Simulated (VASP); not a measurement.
# Li (P1) in VASP: relaxation of cell and atoms with PBE

Aim: the relaxation of cell and atoms of Li with PBE.

Everything below comes from runs of VASP 6.6.1. Logs are shortened: lines on timing, memory, paths and dates and some standing lists are left out, and cuts for length are marked.

**1. The cell of the first run**

The typed cell holds 6 atoms: a = 4.908 Å, b = 5.059 Å, c = 5.914 Å, α = 89.76°, β = 90.99°, γ = 122.19°.

**2. Relaxation of cell and atoms, PBE**

Input file INCAR:

```
PREC = Accurate
ENCUT = 600
EDIFF = 1E-6
ISMEAR = 0
SIGMA = 0.2
LREAL = F
LASPH = T
NELM = 60
ALGO = Fast
ISIF = 3
LWAVE = F
LCHARG = F
GGA = PE
IBRION = 2
NSW = 80
EDIFFG = -0.025
```

Input file KPOINTS:

```
Automatic mesh
0
Gamma
  6 6 4
```

Input file POSCAR:

```
Li
1.0
    2.3329774842     -4.3176103596     -0.0429657798
    2.4855538172      4.4057348773      0.0101818567
   -0.0385617354      0.0361068153      5.9137882562
Li
6
Direct
    0.6345645118      0.3261626148      0.2264240944
    0.6564818745      0.3373558717      0.7811663177
    0.3464729323      0.6995539521      0.2599729524
    0.3680859567      0.6728449879      0.7460801985
   -0.0283641283     -0.0500740295      0.5211109879
    0.0227588532      1.0141566030     -0.0347545510
```

Potentials or basis: VASP PAW PBE potentials, release 64 (Li_sv).

Command:

```
$ cat potpaw_PBE.64/Li_sv/POTCAR > POTCAR
$ mpirun -np 1 vasp_std > vasp.out
```

OUTCAR:

```text
PREC = Accurate
   ENCUT = 600
   EDIFF = 1E-6
   ISMEAR = 0
   LREAL = F
   LASPH = T
   NELM = 60
   ISIF = 3
   GGA = PE
   IBRION = 2
   NSW = 80
   EDIFFG = -0.025

 ion  position               nearest neighbor table
   1  0.635  0.326  0.226-
   2  0.656  0.337  0.781-
   3  0.346  0.700  0.260-
   4  0.368  0.673  0.746-
   5  0.972  0.950  0.521-
   6  0.023  0.014  0.965-

  LATTYP: Found a triclinic cell.
 ALAT       =     4.9077886280
 B/A-ratio  =     1.0307118135
 C/A-ratio  =     1.2050283028
 COS(alpha) =     0.0041262993
 COS(beta)  =     0.0172249137
 COS(gamma) =     0.5326623645

  Lattice vectors:

 A1 = (   2.3329774842,  -4.3176103596,  -0.0429657798)
 A2 = (  -2.4855538172,  -4.4057348773,  -0.0101818567)
 A3 = (   0.0385617354,  -0.0361068153,  -5.9137882562)

Analysis of symmetry for initial positions (statically):
=====================================================================
 Subroutine PRICEL returns:
 Original cell was already a primitive cell.

 Routine SETGRP: Setting up the symmetry group for a
 triclinic supercell.

 Subroutine GETGRP returns: Found  1 space group operations
 (whereof  1 operations were pure point group operations)
 out of a pool of  2 trial point group operations.

The static configuration has the point symmetry C_1 .

Analysis of symmetry for dynamics (positions and initial velocities):
=====================================================================
 Subroutine PRICEL returns:
 Original cell was already a primitive cell.

 Routine SETGRP: Setting up the symmetry group for a
 triclinic supercell.

 Subroutine GETGRP returns: Found  1 space group operations
 (whereof  1 operations were pure point group operations)
 out of a pool of  2 trial point group operations.

The dynamic configuration has the point symmetry C_1 .

 Subroutine INISYM returns: Found  1 space group operations
 (whereof  1 operations are pure point group operations),
 and found     1 'primitive' translations

----------------------------------------------------------------------------------------

                                     Primitive cell

  volume of cell :     124.2392

  direct lattice vectors                    reciprocal lattice vectors
     2.332977484 -4.317610360 -0.042965780     0.209710170 -0.118315606  0.002089826
     2.485553817  4.405734877  0.010181857     0.205505912  0.111036471  0.000662095
    -0.038561735  0.036106815  5.913788256     0.001169797 -0.001050778  0.169110392

  length of vectors
     4.907788628  5.058515717  5.914024201     0.240793076  0.233585565  0.169117702

  position of ions in fractional coordinates (direct lattice)
     0.634564512  0.326162615  0.226424094
     0.656481875  0.337355872  0.781166318
     0.346472932  0.699553952  0.259972952
     0.368085957  0.672844988  0.746080199
     0.971635872  0.949925970  0.521110988
     0.022758853  0.014156603  0.965245449

  ion indices of the primitive-cell ions
   primitive index   ion index
                 1           1
                 2           2
                 3           3
                 4           4
                 5           5
                 6           6

----------------------------------------------------------------------------------------

 KPOINTS: Automatic mesh

Automatic generation of k-mesh.
 Grid dimensions read from file:
 generate k-points for:    6    6    4

 Generating k-lattice:

  Cartesian coordinates                     Fractional coordinates (reciprocal lattice)
     0.034951695 -0.019719268  0.000348304     0.166666667 -0.000000000  0.000000000
     0.034250985  0.018506079  0.000110349    -0.000000000  0.166666667  0.000000000
     0.000292449 -0.000262695  0.042277598    -0.000000000 -0.000000000  0.250000000

  Length of vectors
     0.040132179  0.038930928  0.042279426

  Shift w.r.t. Gamma in fractional coordinates (k-lattice)
     0.000000000  0.000000000  0.000000000

 Subroutine IBZKPT returns following result:
 ===========================================

 Found     76 irreducible k-points:

 Following reciprocal coordinates:
            Coordinates               Weight
  0.000000  0.000000  0.000000      1.000000
  0.166667  0.000000  0.000000      2.000000
  0.333333  0.000000  0.000000      2.000000
  0.500000  0.000000 -0.000000      1.000000
  0.000000  0.166667  0.000000      2.000000
  0.166667  0.166667  0.000000      2.000000
[... 16 lines left out ...]
  0.333333  0.000000  0.250000      2.000000
  0.500000  0.000000  0.250000      2.000000
 [... further k-points ...]
   k-points           NKPTS =     76   k-points in BZ     NKDIM =     76   number of bands    NBANDS=     13
   number of dos      NEDOS =    301   number of ions     NIONS =      6
   total plane-waves  NPLWV =  76800
   dimension x,y,z NGX =    40 NGY =   40 NGZ =   48
   dimension x,y,z NGXF=    80 NGYF=   80 NGZF=   96
   ions per type =               6
   NGX,Y,Z   is equivalent  to a cutoff of  13.55, 13.15, 13.49 a.u.
   NGXF,Y,Z  is equivalent  to a cutoff of  27.10, 26.29, 26.99 a.u.
 SYSTEM =  unknown system
   PREC   = accura    normal or accurate (medium, high low for compatibility)
   ISTART =      0    job   : 0-new  1-cont  2-samecut
   ICHARG =      2    charge: 1-file 2-atom 10-const
   ISPIN  =      1    spin polarized calculation?
   LNONCOLLINEAR =      F non collinear calculations
   LSORBIT =      F    spin-orbit coupling
   LASPH  =      T    aspherical Exc in radial PAW
   ENCUT  =  600.0 eV  44.10 Ry    6.64 a.u.   9.80 10.10 11.81*2*pi/ulx,y,z
   NELM   =     60;   NELMIN=  2; NELMDL= -5     # of ELM steps
   EDIFF  = 0.1E-05   stopping-criterion for ELM
   LREAL  =      F    real-space projection
   EDIFFG = -.3E-01   stopping-criterion for IOM
   NSW    =     80    number of steps for IOM
   IBRION =      2    ionic relax: 0-MD 1-quasi-New 2-CG
   NFREE  =      1    steps in history (QN), initial steepest desc. (CG)
   ISIF   =      3    stress and relaxation
   ISYM   =      2    0-nonsym 1-usesym 2-fastsym
   POTIM  = 0.5000    time-step for ionic-motion
   TEBEG  =    0.0;   TEEND  =   0.0 temperature during run
   PSTRESS=    0.0 pullay stress
   NELECT =      18.0000    total number of electrons
   NUPDOWN=      -1.0000    fix difference up-down
   EMIN   =  10.00;   EMAX   =-10.00  energy-range for DOS
   EFERMI =   0.00;   METHOD = LEGACY
   ISMEAR =     0;   SIGMA  =   0.20  broadening in eV -4-tet -1-fermi 0-gaus
   EFERMI_NEDOS =   21; number of points for ismear=-14 and -15
   IALGO  =     68    algorithm
   IMIX   =      4    mixing-type and parameters
     AMIX     =   0.40;   BMIX     =  1.00
     AMIX_MAG =   1.60;   BMIX_MAG =  1.00
  volume/ion in A,a.u.               =      20.71       139.73
  Fermi-wavevector in a.u.,A,eV,Ry     =   0.859830  1.624844 10.058902  0.739308
  Thomas-Fermi vector in A             =   1.977244
   LORBIT       =      0    0 simple, 1 ext, 2 COOP (PROOUT), +10 PAW based schemes
   GGA     = PE    functional components
   LHFCALC =     F    Hartree Fock is set to
   AEXX    =    0.0000 exact exchange contribution
   IVDW    =     0    specifies the selected vdW correction
   LEPSILON=     F    determine dielectric tensor
   LRPA    =     F    only Hartree local field effects (RPA)
 conjugate gradient relaxation of ions
 non-spin polarized calculation
 RMM-DIIS sequential band-by-band and
 Gauss-broadening in eV      SIGMA  =   0.20
  energy-cutoff  :      600.00
  volume of cell :      124.24
 maximum number of plane-waves:      4170
   NGX = 19   NGY = 21   NGZ = 23

--------------------------------------- Ionic step        1  -------------------------------------------

 number of electron      18.0000011 magnetization

 Free energy of the ion-electron system (eV)
  ---------------------------------------------------
  ext. energy  EPLUGINS =         0.00000000
  ---------------------------------------------------
  free energy    TOTEN  =       -11.12724863 eV

  energy without entropy =      -11.07306213  energy(sigma->0) =      -11.10015538

------------------------ aborting loop because EDIFF is reached ----------------------------------------

  FORCE on cell =-STRESS in cart. coord.  units (eV):
  Direction    XX          YY          ZZ          XY          YZ          ZX
  --------------------------------------------------------------------------------------
  -------------------------------------------------------------------------------------
  Total        0.3002379     -0.0722542     -0.1086037     -0.2245051     -0.0760327      0.0472768
  in kB        3.8718421     -0.9317840     -1.4005434     -2.8951983     -0.9805115      0.6096768
  external PRESSURE =       0.5131716 kB  Pullay stress =       0.0000000 kB
[... 101 lines left out ...]
  FREE ENERGIE OF THE ION-ELECTRON SYSTEM (eV)
  ---------------------------------------------------
  free  energy   TOTEN  =       -11.3047058976 eV

  energy  without entropy=      -11.2519709008  energy(sigma->0) =      -11.27833840

[... ionic steps 4 to 9 ...]

--------------------------------------- Ionic step       10  -------------------------------------------

 number of electron      18.0000004 magnetization

------------------------ aborting loop because EDIFF is reached ----------------------------------------

  FORCE on cell =-STRESS in cart. coord.  units (eV):
  Direction    XX          YY          ZZ          XY          YZ          ZX
  --------------------------------------------------------------------------------------
  -------------------------------------------------------------------------------------
  Total       -0.0128965      0.0074767      0.0579354      0.0018395      0.0028264      0.0008167
  in kB       -0.1722200      0.0998441      0.7736708      0.0245648      0.0377434      0.0109069
  external PRESSURE =       0.2337650 kB  Pullay stress =       0.0000000 kB
[... 65 lines left out ...]
  energy  without entropy=      -11.3430409941  energy(sigma->0) =      -11.36778261

--------------------------------------- Ionic step       12  -------------------------------------------

 number of electron      18.0000000 magnetization

 Free energy of the ion-electron system (eV)
  ---------------------------------------------------
  ext. energy  EPLUGINS =         0.00000000
  ---------------------------------------------------
  free energy    TOTEN  =       -11.39309227 eV

  energy without entropy =      -11.34350216  energy(sigma->0) =      -11.36829721

 E-fermi :   0.6655     XC(G=0):  -7.0710

 val. band max:        0.6644899718   @ k =   0.1667   0.1667   0.0000
 cond. band min:       0.6656713112   @ k =  -0.3333   0.1667  -0.0000
 fundamental gap:      0.0011813395
 Fermi energy:         0.6654995120

 k-point     1 :       0.0000    0.0000    0.0000
  band No.  band energies     occupation
      1     -45.9076      2.00000
      2     -45.8938      2.00000
      3     -45.8865      2.00000
      4     -45.8742      2.00000
      5     -45.8010      2.00000
      6     -45.7890      2.00000
      7      -2.9184      2.00000
      8       0.1576      1.99967
      9       0.8208      0.27209
     10       2.7334      0.00000
     11       2.7544      0.00000
     12       2.7881      0.00000
     13       2.8004      0.00000
[... 353 lines left out ...]
 k-point    24 :       0.5000    0.0000    0.2500
  band No.  band energies     occupation
      1     -45.8984      2.00000
      2     -45.8917      2.00000
      3     -45.8890      2.00000
      4     -45.8824      2.00000
      5     -45.7997      2.00000
      6     -45.7907      2.00000
      7      -1.1853      2.00000
      8      -1.1562      2.00000
      9       0.4921      1.77991
     10       0.5067      1.73865
     11       1.0286      0.01024
     12       3.2354      0.00000
     13       3.5230      0.00000

 [... further k-points ...]

------------------------ aborting loop because EDIFF is reached ----------------------------------------

  FORCE on cell =-STRESS in cart. coord.  units (eV):
  Direction    XX          YY          ZZ          XY          YZ          ZX
  --------------------------------------------------------------------------------------
  -------------------------------------------------------------------------------------
  Total       -0.0164828      0.0014159     -0.0003941      0.0039146      0.0022917     -0.0005747
  in kB       -0.2195388      0.0188594     -0.0052487      0.0521395      0.0305235     -0.0076549
  external PRESSURE =      -0.0686427 kB  Pullay stress =       0.0000000 kB
[... 21 lines left out ...]
  FREE ENERGIE OF THE ION-ELECTRON SYSTEM (eV)
  ---------------------------------------------------
  free  energy   TOTEN  =       -11.3930922720 eV

  energy  without entropy=      -11.3435021556  energy(sigma->0) =      -11.36829721

 reached required accuracy - stopping structural energy minimisation
```

Wall time 16 min (1 thread of Intel Xeon 6975P-C (Granite Rapids), shared host); peak memory 0.33 GiB.

Results:

- Free energy: -11.3931 eV
- Relaxed volume: 20.05 Å³/atom
- Relaxed cell: a = 4.925 Å, b = 4.916 Å, c = 5.730 Å, α = 90.03°, β = 89.92°, γ = 119.88°
- Space group after relaxing (to 0.1 Å): Cmcm (No. 63)
- Energy gained by relaxing: 44.3 meV/atom
- Ionic steps: 12
- Pressure after relaxing: 0.0 GPa
- Largest force after relaxing: 0.023 eV/Å
- Band gap on the k mesh: zero (bands 9 and 10 overlap by 4.31 eV)

Forces in eV/Å, atoms in the order of the input:
```
Li   0.000 -0.009 -0.001
Li  -0.001  0.011 -0.004
Li   0.007 -0.019 -0.011
Li  -0.001  0.022  0.003
Li   0.000  0.003 -0.001
Li  -0.005 -0.008  0.014
```

The path:
| step | energy change (eV) | largest force (eV/Å) | pressure (GPa) | volume (Å³) |
| --- | --- | --- | --- | --- |
| 1 | 0.0000 | 0.5216 | 0.05 | 124.24 |
| 2 | -0.0563 | 0.4546 | -0.06 | 124.36 |
| 3 | -0.1775 | 0.2793 | -0.30 | 124.70 |
| 4 | -0.2234 | 0.2286 | -0.45 | 125.35 |
| 5 | -0.2360 | 0.1749 | -0.45 | 125.15 |
| 6 | -0.2496 | 0.1516 | -0.22 | 122.62 |
| 7 | -0.2577 | 0.1192 | 0.11 | 119.33 |
| 8 | -0.2579 | 0.1130 | 0.16 | 118.71 |
| 9 | -0.2625 | 0.0699 | 0.11 | 119.24 |
| 10 | -0.2652 | 0.0283 | 0.02 | 119.98 |
| 11 | -0.2653 | 0.0311 | 0.02 | 120.09 |
| 12 | -0.2658 | 0.0231 | -0.01 | 120.29 |

Final structure:
```
Li
1.0
     2.46991   -4.26097    0.00395
     2.45975    4.25635   -0.00129
     0.00237   -0.00295    5.72981
Li
6
Direct
  0.66293 0.33561 0.25126
  0.67090 0.33110 0.75138
  0.32832 0.66868 0.25090
  0.33761 0.66377 0.75001
  0.00007 0.99954 0.49868
  0.00018 0.00131 0.99778
```

Levels at points of the mesh, in eV from the Fermi level:
```
           k point  band 6  band 7  band 8  band 9  band 10  band 11  band 12  band 13
(0.00, 0.00, 0.00)  -46.45   -3.58   -0.51    0.16     2.07     2.09     2.12     2.13
(0.50, 0.00, 0.00)  -46.45   -2.07   -2.05    0.08     0.61     0.74     1.99     3.10
(0.00, 0.50, 0.00)  -46.45   -2.07   -2.04    0.07     0.61     0.74     2.00     3.08
(0.50, 0.50, 0.00)  -46.45   -2.06   -2.04    0.06     0.61     0.74     2.00     3.08
(0.00, 0.00, 0.50)  -46.46   -2.74   -2.74    3.14     3.15     3.16     3.17     3.26
(0.50, 0.00, 0.50)  -46.46   -1.20   -1.20   -1.17    -1.16     1.20     1.20     3.30
(0.00, 0.50, 0.50)  -46.46   -1.19   -1.19   -1.16    -1.16     1.18     1.19     3.29
(0.50, 0.50, 0.50)  -46.46   -1.19   -1.19   -1.16    -1.16     1.17     1.18     3.28
```

Caveat: the cutoff is under 1.25 times the usual one of these potentials, so pressure, stress and relaxed cells hold a basis-set (Pulay) error.
